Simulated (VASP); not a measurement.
# C in VASP: notebook

The runs below take C through electric field gradients, with PBE, LDA, PBEsol.

All numbers are computed with VASP 6.6.1; they aren't measurements. Logs are shortened: lines on timing, memory, paths and dates and some standing lists are left out, and cuts for length are marked.

### 1 The cell of the first run

Symmetry: I4/mmm, No. 139, tetragonal system. Conventional cell: a = 2.386 Å, b = 2.386 Å, c = 2.333 Å, α = 90.00°, β = 90.00°, γ = 90.00°. C (site symmetry 4/mmm) has 14 C at 2.05 to 2.39 Å within 2.7 Å.

### 2 Electric field gradients, PBE (z stretched by -1.5 % at fixed volume)

File INCAR:

```
SYSTEM = C
PREC = Accurate ; ENCUT = 520
EDIFF = 1E-8 ; ISMEAR = -1
SIGMA = 0.03 ; LREAL = .FALSE.
LASPH = .TRUE. ; NELM = 80
ALGO = Normal ; ISIF = 2
LWAVE = .FALSE. ; LCHARG = .FALSE.
GGA = PE ; LEFG = .TRUE.
NBANDS = 8
```

File KPOINTS:

```
Automatic mesh
0
G
  16 16 16
  0 0 0
```

File POSCAR:

```
C
1.0
   -1.1930522556      1.1930522556      1.1663094968
    1.1930522556     -1.1930522556      1.1663094968
    1.1930522556      1.1930522556     -1.1663094968
C
1
Direct
    0.0000000000      0.0000000000      0.0000000000
```

Potentials or basis: VASP PAW PBE potentials, release 64 (C).

On the command line:

```sh
$ cat potpaw_PBE.64/C/POTCAR > POTCAR
$ mpirun -np 1 vasp_std > vasp.out
```

OUTCAR:

```text
SYSTEM = C
   PREC = Accurate
   ENCUT = 520
   EDIFF = 1E-8
   ISMEAR = -1
   LREAL = .FALSE.
   LASPH = .TRUE.
   NELM = 80
   ISIF = 2
   GGA = PE

 ion  position               nearest neighbor table
   1  0.000  0.000  0.000-

  LATTYP: Found a body centered tetragonal cell.
 ALAT       =     2.3861045112
 C/A-ratio  =     0.9775845872

  Lattice vectors:

 A1 = (  -1.1930522556,   1.1930522556,   1.1663094968)
 A2 = (   1.1930522556,  -1.1930522556,   1.1663094968)
 A3 = (   1.1930522556,   1.1930522556,  -1.1663094968)

Analysis of symmetry for initial positions (statically):
=====================================================================
 Subroutine PRICEL returns:
 Original cell was already a primitive cell.

 Routine SETGRP: Setting up the symmetry group for a
 body centered tetragonal supercell.

 Subroutine GETGRP returns: Found 16 space group operations
 (whereof 16 operations were pure point group operations)
 out of a pool of 16 trial point group operations.

The static configuration has the point symmetry D_4h.

Analysis of symmetry for dynamics (positions and initial velocities):
=====================================================================
 Subroutine PRICEL returns:
 Original cell was already a primitive cell.

 Routine SETGRP: Setting up the symmetry group for a
 body centered tetragonal supercell.

 Subroutine GETGRP returns: Found 16 space group operations
 (whereof 16 operations were pure point group operations)
 out of a pool of 16 trial point group operations.

The dynamic configuration has the point symmetry D_4h.

 Subroutine INISYM returns: Found 16 space group operations
 (whereof 16 operations are pure point group operations),
 and found     1 'primitive' translations

----------------------------------------------------------------------------------------

                                     Primitive cell

  volume of cell :       6.6404

  direct lattice vectors                    reciprocal lattice vectors
    -1.193052256  1.193052256  1.166309497     0.000000000  0.419093127  0.428702674
     1.193052256 -1.193052256  1.166309497     0.419093127  0.000000000  0.428702674
     1.193052256  1.193052256 -1.166309497     0.419093127  0.419093127  0.000000000

  length of vectors
     2.051103413  2.051103413  2.051103413     0.599520668  0.599520668  0.592687184

  position of ions in fractional coordinates (direct lattice)
     0.000000000  0.000000000  0.000000000

  ion indices of the primitive-cell ions
   primitive index   ion index
                 1           1

----------------------------------------------------------------------------------------

 KPOINTS: Automatic mesh

Automatic generation of k-mesh.
 Grid dimensions read from file:
 generate k-points for:   16   16   16

 Generating k-lattice:

  Cartesian coordinates                     Fractional coordinates (reciprocal lattice)
     0.000000000  0.026193320  0.026793917     0.062500000 -0.000000000  0.000000000
     0.026193320  0.000000000  0.026793917    -0.000000000  0.062500000  0.000000000
     0.026193320  0.026193320  0.000000000     0.000000000  0.000000000  0.062500000

  Length of vectors
     0.037470042  0.037470042  0.037042949

  Shift w.r.t. Gamma in fractional coordinates (k-lattice)
     0.000000000  0.000000000  0.000000000

 Subroutine IBZKPT returns following result:
 ===========================================

 Found    349 irreducible k-points:

 Following reciprocal coordinates:
            Coordinates               Weight
  0.000000  0.000000  0.000000      1.000000
  0.062500  0.000000  0.000000      8.000000
  0.125000  0.000000  0.000000      8.000000
  0.187500 -0.000000  0.000000      8.000000
  0.250000  0.000000  0.000000      8.000000
  0.312500 -0.000000  0.000000      8.000000
[... 16 lines left out ...]
 -0.125000  0.062500  0.000000     16.000000
 -0.062500  0.062500  0.000000      4.000000
 [... further k-points ...]
   k-points           NKPTS =    349   k-points in BZ     NKDIM =    349   number of bands    NBANDS=      8
   number of dos      NEDOS =    301   number of ions     NIONS =      1
   total plane-waves  NPLWV =   4096
   dimension x,y,z NGX =    16 NGY =   16 NGZ =   16
   dimension x,y,z NGXF=    32 NGYF=   32 NGZF=   32
   ions per type =               1
   NGX,Y,Z   is equivalent  to a cutoff of  12.97, 12.97, 12.97 a.u.
   NGXF,Y,Z  is equivalent  to a cutoff of  25.94, 25.94, 25.94 a.u.
 SYSTEM =  C
   PREC   = accura    normal or accurate (medium, high low for compatibility)
   ISTART =      0    job   : 0-new  1-cont  2-samecut
   ICHARG =      2    charge: 1-file 2-atom 10-const
   ISPIN  =      1    spin polarized calculation?
   LNONCOLLINEAR =      F non collinear calculations
   LSORBIT =      F    spin-orbit coupling
   LASPH  =      T    aspherical Exc in radial PAW
   ENCUT  =  520.0 eV  38.22 Ry    6.18 a.u.   3.81  3.81  3.81*2*pi/ulx,y,z
   NELM   =     80;   NELMIN=  2; NELMDL= -5     # of ELM steps
   EDIFF  = 0.1E-07   stopping-criterion for ELM
   LREAL  =      F    real-space projection
   EDIFFG = 0.1E-06   stopping-criterion for IOM
   NSW    =      0    number of steps for IOM
   IBRION =     -1    ionic relax: 0-MD 1-quasi-New 2-CG
   NFREE  =      0    steps in history (QN), initial steepest desc. (CG)
   ISIF   =      2    stress and relaxation
   ISYM   =      2    0-nonsym 1-usesym 2-fastsym
   POTIM  = 0.5000    time-step for ionic-motion
   TEBEG  =    0.0;   TEEND  =   0.0 temperature during run
   PSTRESS=    0.0 pullay stress
   NELECT =       4.0000    total number of electrons
   NUPDOWN=      -1.0000    fix difference up-down
   EMIN   =  10.00;   EMAX   =-10.00  energy-range for DOS
   EFERMI =   0.00;   METHOD = LEGACY
   ISMEAR =    -1;   SIGMA  =   0.03  broadening in eV -4-tet -1-fermi 0-gaus
   EFERMI_NEDOS =   21; number of points for ismear=-14 and -15
   IALGO  =     38    algorithm
   IMIX   =      4    mixing-type and parameters
     AMIX     =   0.40;   BMIX     =  1.00
     AMIX_MAG =   1.60;   BMIX_MAG =  1.00
  volume/ion in A,a.u.               =       6.64        44.81
  Fermi-wavevector in a.u.,A,eV,Ry     =   1.382602  2.612739 26.008746  1.911589
  Thomas-Fermi vector in A             =   2.507278
   LORBIT       =      0    0 simple, 1 ext, 2 COOP (PROOUT), +10 PAW based schemes
   GGA     = PE    functional components
   LHFCALC =     F    Hartree Fock is set to
   AEXX    =    0.0000 exact exchange contribution
   IVDW    =     0    specifies the selected vdW correction
   LEPSILON=     F    determine dielectric tensor
   LRPA    =     F    only Hartree local field effects (RPA)
 non-spin polarized calculation
  energy-cutoff  :      520.00
  volume of cell :        6.64
 maximum number of plane-waves:       189
   NGX =  7   NGY =  7   NGZ =  7

 number of electron       4.0000000 magnetization

 Free energy of the ion-electron system (eV)
  ---------------------------------------------------
  ext. energy  EPLUGINS =         0.00000000
  ---------------------------------------------------
  free energy    TOTEN  =        -4.86948499 eV

  energy without entropy =       -4.86826945  energy(sigma->0) =       -4.86887722

 E-fermi :   8.5936     XC(G=0): -13.1564

 val. band max:        8.5790088949   @ k =  -0.3750   0.2500  -0.0000
 cond. band min:       8.5953288467   @ k =  -0.3125   0.3750   0.3125
 fundamental gap:      0.0163199519
 Fermi energy:         8.5935593334

 k-point     1 :       0.0000    0.0000    0.0000
  band No.  band energies     occupation
      1     -11.1108      2.00000
      2      17.6765      0.00000
      3      17.6765      0.00000
      4      17.7706      0.00000
      5      41.2163      0.00000
      6      42.2841      0.00000
      7      42.2841      0.00000
      8      44.0962      0.00000

 k-point     2 :       0.0625    0.0000    0.0000
  band No.  band energies     occupation
      1     -10.9338      2.00000
      2      17.2996      0.00000
      3      17.4259      0.00000
      4      17.6702      0.00000
      5      40.4086      0.00000
      6      40.7613      0.00000
      7      42.4545      0.00000
      8      44.0261      0.00000
[... 221 lines left out ...]
 k-point    23 :      -0.1250    0.0625    0.0000
  band No.  band energies     occupation
      1     -10.5880      2.00000
      2      16.4178      0.00000
      3      17.1295      0.00000
      4      17.4486      0.00000
      5      38.3602      0.00000
      6      39.1494      0.00000
      7      42.9987      0.00000
      8      43.7349      0.00000

 k-point    24 :      -0.0625    0.0625    0.0000
  band No.  band energies     occupation
      1     -10.9378      2.00000
      2      17.2215      0.00000
      3      17.5376      0.00000
      4      17.6404      0.00000
      5      40.1269      0.00000
      6      41.1145      0.00000
      7      42.8882      0.00000
      8      43.7057      0.00000

 [... further k-points ...]
[... 5 lines left out ...]
  --------------------------------------------------------------------------------------
  -------------------------------------------------------------------------------------
  Total        0.0995961      0.0995961     -0.1921379      0.0000000     -0.0000000      0.0000000
  in kB       24.0303664     24.0303664    -46.3586568      0.0000000     -0.0000000      0.0000000
  external PRESSURE =       0.5673587 kB  Pullay stress =       0.0000000 kB

 VOLUME and BASIS-vectors are now :
 -----------------------------------------------------------------------------
  energy-cutoff  :      520.00
  volume of cell :        6.64
      direct lattice vectors                 reciprocal lattice vectors
    -1.193052256  1.193052256  1.166309497     0.000000000  0.419093127  0.428702674
     1.193052256 -1.193052256  1.166309497     0.419093127  0.000000000  0.428702674
     1.193052256  1.193052256 -1.166309497     0.419093127  0.419093127  0.000000000

 POSITION                                       TOTAL-FORCE (eV/Angst)
 -----------------------------------------------------------------------------------
      0.00000      0.00000      0.00000         0.000000      0.000000      0.000000
 -----------------------------------------------------------------------------------
    total drift:                                0.000000      0.000000     -0.000000

  FREE ENERGIE OF THE ION-ELECTRON SYSTEM (eV)
  ---------------------------------------------------
  free  energy   TOTEN  =        -4.8694849889 eV

  energy  without entropy=       -4.8682694528  energy(sigma->0) =       -4.86887722

 Electric field gradients (V/A^2)
---------------------------------------------------------------------
 ion       V_xx      V_yy      V_zz      V_xy      V_xz      V_yz
---------------------------------------------------------------------
   1      -1.822    -1.822     3.644    -0.000    -0.000    -0.000
---------------------------------------------------------------------

 Electric field gradients after diagonalization (V/A^2)
 (convention: |V_zz| > |V_xx| > |V_yy|)
----------------------------------------------------------------------
 ion       V_xx      V_yy      V_zz     asymmetry (V_yy - V_xx)/ V_zz
----------------------------------------------------------------------
   1      -1.822    -1.822     3.644       0.000
----------------------------------------------------------------------

           NMR quadrupolar parameters

 Cq : quadrupolar parameter    Cq=e*Q*V_zz/h
 eta: asymmetry parameters     (V_yy - V_xx)/ V_zz
 Q  : nuclear electric quadrupole moment in mb (millibarn)
----------------------------------------------------------------------
 ion       Cq(MHz)       eta       Q (mb)
----------------------------------------------------------------------
   1       0.009       0.000       1.000
----------------------------------------------------------------------
```

Wall time 5.5 s (1 thread of Intel Xeon Platinum 8488C (Sapphire Rapids), shared host); peak memory 0.11 GiB.

Results:

```yaml
Free_energy: -4.8695 eV
Pressure: 0.1 GPa
Band_gap_on_the_k_mesh: zero (band 2 reaches 17.68 eV, above the bottom of band 3 at 3.69 eV)
```

Levels at points of the mesh, in eV from the Fermi level:
| k point | band 1 | band 2 | band 3 | band 4 | band 5 | band 6 |
| --- | --- | --- | --- | --- | --- | --- |
| (0.00, 0.00, 0.00) | -19.70 | 9.08 | 9.08 | 9.18 | 32.62 | 33.69 |
| (0.50, 0.00, 0.00) | -8.87 | -8.50 | 4.33 | 7.55 | 21.49 | 22.57 |
| (0.50, 0.50, 0.00) | -9.00 | -8.84 | 4.68 | 7.99 | 22.29 | 23.48 |
| (0.50, 0.50, 0.50) | -1.81 | -1.81 | -1.09 | 0.60 | 11.71 | 12.30 |

Electric field gradients, principal values (V/Å²):
```tsv
atom	least	middle	greatest (by size)
1 C	-1.822	-1.822	3.644
```

Caveat: without QUAD_EFG the Cq values of the log hold for a quadrupole moment of 1 mb, not for the nuclei.

(Continued in part 2 of 2.)
